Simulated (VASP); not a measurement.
# HoO (P-6m2) in VASP: further runs

HoO is run at these levels: PBE; tasks: single point, relaxation of cell and atoms.

All numbers are computed with VASP 6.6.1; they aren't measurements. Logs are shortened: lines on timing, memory, paths and dates and some standing lists are left out, and cuts for length are marked.

### Step 1. The cell of the first run

It takes space group P-6m2 (No. 187, hexagonal). Conventional cell: a = 3.247 Å, b = 3.247 Å, c = 3.097 Å, α = 90.00°, β = 90.00°, γ = 120.00°. Ho (site symmetry -6m2) has 6 O at 2.43 Å and 8 Ho at 3.10 to 3.25 Å within 3.3 Å. O (site symmetry -6m2) has 6 Ho at 2.43 Å and 8 O at 3.10 to 3.25 Å within 3.3 Å.

The cell was generated, and may not be a known phase.

### Step 2. Single point, PBE

INCAR reads:

```
SYSTEM = HoO
PREC = Accurate
ENCUT = 600
EDIFF = 1E-6
ISMEAR = 0
SIGMA = 0.1
LREAL = .False.
LASPH = .True.
NELM = 200
ALGO = Normal
ISIF = 2
LWAVE = .False.
LCHARG = .False.
GGA = PE
NBANDS = 14
GGA_COMPAT = .False.
LMAXMIX = 6
```

KPOINTS reads:

```
regular mesh
0
Gamma
  6 6 4
  0 0 0
```

POSCAR reads:

```
HoO
1.0
    3.2471634101      0.0000000000      0.0000000000
   -1.6235817050      2.8121260034      0.0000000000
    0.0000000000      0.0000000000      3.0966235891
Ho O
1 1
Direct
    0.6666666667      0.3333333333      0.0000000000
    0.0000000000      0.0000000000      0.5000000000
```

Potentials or basis: VASP PAW PBE potentials, release 64 (Ho_3, O), 4f in core.

Run with:

```bash
$ cat potpaw_PBE.64/Ho_3/POTCAR potpaw_PBE.64/O/POTCAR > POTCAR
$ mpirun -np 1 vasp_std > vasp.out
```

OUTCAR:

```text
SYSTEM = HoO
   PREC = Accurate
   ENCUT = 600
   EDIFF = 1E-6
   ISMEAR = 0
   LREAL = .False.
   LASPH = .True.
   NELM = 200
   ISIF = 2
   GGA = PE

 ion  position               nearest neighbor table
   1  0.667  0.333  0.000-   2 2.43   2 2.43   2 2.43   2 2.43   2 2.43   2 2.43
   2  0.000  0.000  0.500-   1 2.43   1 2.43   1 2.43   1 2.43   1 2.43   1 2.43

  LATTYP: Found a hexagonal cell.
 ALAT       =     3.2471634101
 C/A-ratio  =     0.9536395919

  Lattice vectors:

 A1 = (   3.2471634101,   0.0000000000,   0.0000000000)
 A2 = (  -1.6235817050,   2.8121260034,   0.0000000000)
 A3 = (   0.0000000000,   0.0000000000,   3.0966235891)

Analysis of symmetry for initial positions (statically):
=====================================================================
 Subroutine PRICEL returns:
 Original cell was already a primitive cell.

 Routine SETGRP: Setting up the symmetry group for a
 hexagonal supercell.

 Subroutine GETGRP returns: Found 12 space group operations
 (whereof 12 operations were pure point group operations)
 out of a pool of 24 trial point group operations.

The static configuration has the point symmetry D_3h.

Analysis of symmetry for dynamics (positions and initial velocities):
=====================================================================
 Subroutine PRICEL returns:
 Original cell was already a primitive cell.

 Routine SETGRP: Setting up the symmetry group for a
 hexagonal supercell.

 Subroutine GETGRP returns: Found 12 space group operations
 (whereof 12 operations were pure point group operations)
 out of a pool of 24 trial point group operations.

The dynamic configuration has the point symmetry D_3h.

 Subroutine INISYM returns: Found 12 space group operations
 (whereof 12 operations are pure point group operations),
 and found     1 'primitive' translations

----------------------------------------------------------------------------------------

                                     Primitive cell

  volume of cell :      28.2766

  direct lattice vectors                    reciprocal lattice vectors
     3.247163410  0.000000000  0.000000000     0.307961095  0.177801421  0.000000000
    -1.623581705  2.812126003  0.000000000     0.000000000  0.355602842  0.000000000
     0.000000000  0.000000000  3.096623589     0.000000000  0.000000000  0.322932372

  length of vectors
     3.247163410  3.247163410  3.096623589     0.355602842  0.355602842  0.322932372

  position of ions in fractional coordinates (direct lattice)
     0.666666667  0.333333333  0.000000000
     0.000000000  0.000000000  0.500000000

  ion indices of the primitive-cell ions
   primitive index   ion index
                 1           1
                 2           2

----------------------------------------------------------------------------------------

 KPOINTS: regular mesh

Automatic generation of k-mesh.
 Grid dimensions read from file:
 generate k-points for:    6    6    4

 Generating k-lattice:

  Cartesian coordinates                     Fractional coordinates (reciprocal lattice)
     0.051326849  0.029633570  0.000000000     0.166666667  0.000000000  0.000000000
     0.000000000  0.059267140  0.000000000     0.000000000  0.166666667  0.000000000
     0.000000000  0.000000000  0.080733093     0.000000000  0.000000000  0.250000000

  Length of vectors
     0.059267140  0.059267140  0.080733093

  Shift w.r.t. Gamma in fractional coordinates (k-lattice)
     0.000000000  0.000000000  0.000000000

 Subroutine IBZKPT returns following result:
 ===========================================

 Found     21 irreducible k-points:

 Following reciprocal coordinates:
            Coordinates               Weight
  0.000000  0.000000  0.000000      1.000000
  0.166667 -0.000000  0.000000      6.000000
  0.333333  0.000000  0.000000      6.000000
  0.500000 -0.000000  0.000000      3.000000
  0.166667  0.166667  0.000000      6.000000
  0.333333  0.166667  0.000000     12.000000
[... 13 lines left out ...]
  0.333333  0.166667  0.500000     12.000000
  0.333333  0.333333  0.500000      2.000000
   k-points           NKPTS =     21   k-points in BZ     NKDIM =     21   number of bands    NBANDS=     14
   number of dos      NEDOS =    301   number of ions     NIONS =      2
   total plane-waves  NPLWV =  21952
   dimension x,y,z NGX =    28 NGY =   28 NGZ =   28
   dimension x,y,z NGXF=    56 NGYF=   56 NGZF=   56
   ions per type =               1   1
   NGX,Y,Z   is equivalent  to a cutoff of  14.34, 14.34, 15.03 a.u.
   NGXF,Y,Z  is equivalent  to a cutoff of  28.67, 28.67, 30.06 a.u.
 SYSTEM =  HoO
   PREC   = accura    normal or accurate (medium, high low for compatibility)
   ISTART =      0    job   : 0-new  1-cont  2-samecut
   ICHARG =      2    charge: 1-file 2-atom 10-const
   ISPIN  =      1    spin polarized calculation?
   LNONCOLLINEAR =      F non collinear calculations
   LSORBIT =      F    spin-orbit coupling
   LASPH  =      T    aspherical Exc in radial PAW
   ENCUT  =  600.0 eV  44.10 Ry    6.64 a.u.   6.49  6.49  6.18*2*pi/ulx,y,z
   NELM   =    200;   NELMIN=  2; NELMDL= -5     # of ELM steps
   EDIFF  = 0.1E-05   stopping-criterion for ELM
   LREAL  =      F    real-space projection
[... 7 lines left out ...]
   TEBEG  =    0.0;   TEEND  =   0.0 temperature during run
   PSTRESS=    0.0 pullay stress
   NELECT =      15.0000    total number of electrons
   NUPDOWN=      -1.0000    fix difference up-down
   EMIN   =  10.00;   EMAX   =-10.00  energy-range for DOS
   EFERMI =   0.00;   METHOD = LEGACY
   ISMEAR =     0;   SIGMA  =   0.10  broadening in eV -4-tet -1-fermi 0-gaus
   EFERMI_NEDOS =   21; number of points for ismear=-14 and -15
   IALGO  =     38    algorithm
   IMIX   =      4    mixing-type and parameters
     AMIX     =   0.40;   BMIX     =  1.00
     AMIX_MAG =   1.60;   BMIX_MAG =  1.00
  volume/ion in A,a.u.               =      14.14        95.41
  Fermi-wavevector in a.u.,A,eV,Ry     =   1.325245  2.504350 23.895559  1.756274
  Thomas-Fermi vector in A             =   2.454720
   LORBIT       =      0    0 simple, 1 ext, 2 COOP (PROOUT), +10 PAW based schemes
   GGA     = PE    functional components
   LHFCALC =     F    Hartree Fock is set to
   AEXX    =    0.0000 exact exchange contribution
   IVDW    =     0    specifies the selected vdW correction
   LEPSILON=     F    determine dielectric tensor
   LRPA    =     F    only Hartree local field effects (RPA)
 non-spin polarized calculation
 Gauss-broadening in eV      SIGMA  =   0.10
  energy-cutoff  :      600.00
  volume of cell :       28.28
 maximum number of plane-waves:       960
 NGX is ok and might be reduce to    28
   NGX = 13   NGY = 13   NGZ = 13

 number of electron      15.0000003 magnetization

 Free energy of the ion-electron system (eV)
  ---------------------------------------------------
  ext. energy  EPLUGINS =         0.00000000
  ---------------------------------------------------
  free energy    TOTEN  =       -14.52339464 eV

  energy without entropy =      -14.51564040  energy(sigma->0) =      -14.51951752

 E-fermi :   6.0618     XC(G=0): -11.5910

 val. band max:        5.9195778266   @ k =   0.5000  -0.0000   0.2500
 cond. band min:       6.0660200972   @ k =   0.1667   0.1667   0.2500
 fundamental gap:      0.1464422706
 Fermi energy:         6.0617821176

 k-point     1 :       0.0000    0.0000    0.0000
  band No.  band energies     occupation
      1     -17.8858      2.00000
      2     -17.8858      2.00000
      3     -17.8733      2.00000
      4     -14.1275      2.00000
      5       0.9537      2.00000
      6       0.9537      2.00000
      7       1.7036      2.00000
      8       3.9653      2.00000
      9       5.8890      1.98545
     10       9.6410      0.00000
     11       9.6410      0.00000
     12      12.3815      0.00000
     13      12.3815      0.00000
     14      17.5177      0.00000

 k-point     2 :       0.1667   -0.0000    0.0000
  band No.  band energies     occupation
      1     -18.3383      2.00000
      2     -17.9556      2.00000
      3     -17.8296      2.00000
      4     -13.7624      2.00000
      5       0.1781      2.00000
      6       1.1067      2.00000
      7       1.4433      2.00000
      8       4.6676      2.00000
      9       7.1193      0.00000
     10       8.8071      0.00000
     11      10.1656      0.00000
     12      12.1178      0.00000
     13      12.1826      0.00000
     14      18.1581      0.00000

 k-point     3 :       0.3333    0.0000    0.0000
  band No.  band energies     occupation
      1     -19.0669      2.00000
      2     -18.0921      2.00000
      3     -17.7407      2.00000
      4     -13.2083      2.00000
      5      -0.7236      2.00000
      6       0.9556      2.00000
      7       1.3614      2.00000
      8       5.0476      2.00000
      9       8.4931      0.00000
     10       9.8537      0.00000
     11      11.6454      0.00000
     12      11.6532      0.00000
     13      11.7112      0.00000
     14      17.9160      0.00000

 k-point     4 :       0.5000   -0.0000    0.0000
  band No.  band energies     occupation
      1     -19.3788      2.00000
      2     -18.1587      2.00000
      3     -17.6955      2.00000
      4     -12.9837      2.00000
      5      -1.0180      2.00000
      6       0.7251      2.00000
      7       1.4637      2.00000
      8       4.6807      2.00000
      9       9.1305      0.00000
     10      11.3606      0.00000
     11      11.4314      0.00000
     12      12.0511      0.00000
     13      12.9848      0.00000
     14      16.7027      0.00000

 k-point     5 :       0.1667    0.1667    0.0000
  band No.  band energies     occupation
      1     -18.8370      2.00000
      2     -18.1371      2.00000
      3     -17.7631      2.00000
      4     -13.3164      2.00000
      5      -0.4417      2.00000
      6       1.0821      2.00000
      7       1.1680      2.00000
      8       5.4437      2.00000
      9       7.7802      0.00000
     10       8.9402      0.00000
     11      11.0604      0.00000
[... 225 lines left out ...]
 k-point    19 :       0.1667    0.1667    0.5000
  band No.  band energies     occupation
      1     -19.1586      2.00000
      2     -18.4155      2.00000
      3     -17.9714      2.00000
      4     -13.1381      2.00000
      5      -0.5477      2.00000
      6       0.0983      2.00000
      7       1.0690      2.00000
      8       6.1304      0.33184
      9       8.6321      0.00000
     10      10.1387      0.00000
     11      11.2818      0.00000
     12      11.6268      0.00000
     13      15.7998      0.00000
     14      16.8226      0.00000

 k-point    20 :       0.3333    0.1667    0.5000
  band No.  band energies     occupation
      1     -18.8841      2.00000
      2     -18.7198      2.00000
      3     -18.1552      2.00000
      4     -13.5139      2.00000
      5      -0.6635      2.00000
      6      -0.1741      2.00000
      7       1.1205      2.00000
      8       6.7548      0.00000
      9       9.0556      0.00000
     10      11.6250      0.00000
     11      11.7685      0.00000
     12      13.9984      0.00000
     13      16.5959      0.00000
     14      17.4092      0.00000

 k-point    21 :       0.3333    0.3333    0.5000
  band No.  band energies     occupation
      1     -18.7869      2.00000
      2     -18.5667      2.00000
      3     -18.4832      2.00000
      4     -13.6342      2.00000
      5      -1.1637      2.00000
      6       0.0473      2.00000
      7       1.4382      2.00000
      8       7.4261      0.00000
      9       9.9089      0.00000
     10      10.8731      0.00000
     11      12.3223      0.00000
     12      12.7762      0.00000
     13      17.0847      0.00000
     14      17.9865      0.00000

------------------------ aborting loop because EDIFF is reached ----------------------------------------

  FORCE on cell =-STRESS in cart. coord.  units (eV):
  Direction    XX          YY          ZZ          XY          YZ          ZX
  --------------------------------------------------------------------------------------
  -------------------------------------------------------------------------------------
  Total        0.1315124      0.1315124      0.1442284      0.0000000      0.0000000      0.0000000
  in kB        7.4516072      7.4516072      8.1721041      0.0000000      0.0000000      0.0000000
  external PRESSURE =       7.6917728 kB  Pullay stress =       0.0000000 kB

 VOLUME and BASIS-vectors are now :
 -----------------------------------------------------------------------------
  energy-cutoff  :      600.00
  volume of cell :       28.28
      direct lattice vectors                 reciprocal lattice vectors
     3.247163410  0.000000000  0.000000000     0.307961095  0.177801421  0.000000000
    -1.623581705  2.812126003  0.000000000     0.000000000  0.355602842  0.000000000
     0.000000000  0.000000000  3.096623589     0.000000000  0.000000000  0.322932372

 POSITION                                       TOTAL-FORCE (eV/Angst)
 -----------------------------------------------------------------------------------
      1.62358      0.93738      0.00000        -0.000000      0.000000      0.000000
      0.00000      0.00000      1.54831         0.000000      0.000000      0.000000
 -----------------------------------------------------------------------------------
    total drift:                               -0.000000      0.000000      0.000000

  FREE ENERGIE OF THE ION-ELECTRON SYSTEM (eV)
  ---------------------------------------------------
  free  energy   TOTEN  =       -14.5233946395 eV

  energy  without entropy=      -14.5156404023  energy(sigma->0) =      -14.51951752
```

Run time: 6.8 s. Hardware: 1 thread of AMD EPYC 9R45 (Zen 5), shared host; peak memory 0.14 GiB.

Results:

```
Free energy            : -14.5234 eV
Pressure               : 0.8 GPa
Band gap on the k mesh : zero (an odd number of electrons rules out a gap without spin polarisation)
```

Caveat: the k points lie up to 0.51 Å⁻¹ apart, too coarse for converged energies and pressures of a metal; spin-orbit coupling is left out, which moves the levels of the heavy elements; the 4f electrons are frozen in the core, so they carry no moment and show no levels; an odd number of electrons without spin polarisation forces a metal; a magnetic or distorted state may lie lower; the run has no spin polarisation. With open d or f shells a metallic result of PBE can be an artefact of self-interaction; +U or a hybrid may open a gap.

### Step 3. Single point, PBE

This run uses another cell than the first one, of 14.09 Å³/atom.

INCAR reads:

```
PREC = Accurate
ENCUT = 600
EDIFF = 1E-6
ISMEAR = 0
SIGMA = 0.1
LREAL = F
LASPH = T
NELM = 200
ALGO = Normal
ISIF = 2
LWAVE = F
LCHARG = F
GGA = PE
NBANDS = 14
GGA_COMPAT = F
LMAXMIX = 6
```

KPOINTS reads:

```
regular mesh
0
Gamma
  6 6 6
```

POSCAR reads:

```
HoO
1.0
    3.2503725897      0.0000000000      0.0000000000
   -1.6251862948      2.8149052344      0.0000000000
    0.0000000000      0.0000000000      3.0790710724
Ho O
1 1
Direct
    0.6666666667      0.3333333333      0.0000000000
    0.0000000000      0.0000000000      0.5000000000
```

Potentials or basis: VASP PAW PBE potentials, release 64 (Ho_3, O), 4f in core.

Run with:

```bash
$ cat potpaw_PBE.64/Ho_3/POTCAR potpaw_PBE.64/O/POTCAR > POTCAR
$ mpirun -np 1 vasp_std > vasp.out
```

Wall time 8.1 s (1 thread of AMD EPYC 9R45 (Zen 5), shared host); peak memory 0.14 GiB.

Results (log left out):

```
Free energy            : -14.5265 eV
Pressure               : 0.9 GPa
Band gap on the k mesh : zero (an odd number of electrons rules out a gap without spin polarisation)
```

Stress tensor (GPa, compression positive):
```
0.86 0.00 0.00
0.00 0.86 0.00
0.00 0.00 0.96
```

Levels at points of the mesh, in eV from the Fermi level:
```csv
k point,band 4,band 5,band 6,band 7,band 8,band 9,band 10,band 11
"(0.00, 0.00, 0.00)",-20.25,-5.18,-5.18,-4.38,-2.08,-0.21,3.61,3.61
"(0.50, 0.00, 0.00)",-19.09,-7.12,-5.35,-4.65,-1.39,3.02,5.37,5.43
"(0.00, 0.00, 0.50)",-18.65,-7.72,-4.94,-4.94,1.72,1.99,1.99,4.05
"(0.50, 0.00, 0.50)",-19.64,-6.47,-5.99,-5.84,0.59,2.69,6.09,7.15
```

Caveat: the k points lie up to 0.37 Å⁻¹ apart, too coarse for converged energies and pressures of a metal; spin-orbit coupling is left out, which moves the levels of the heavy elements; the 4f electrons are frozen in the core, so they carry no moment and show no levels; an odd number of electrons without spin polarisation forces a metal; a magnetic or distorted state may lie lower; the run has no spin polarisation.

[end of part 1 of 3]

The gap in the log of VASP goes by the Fermi energy; the results here count the filled bands.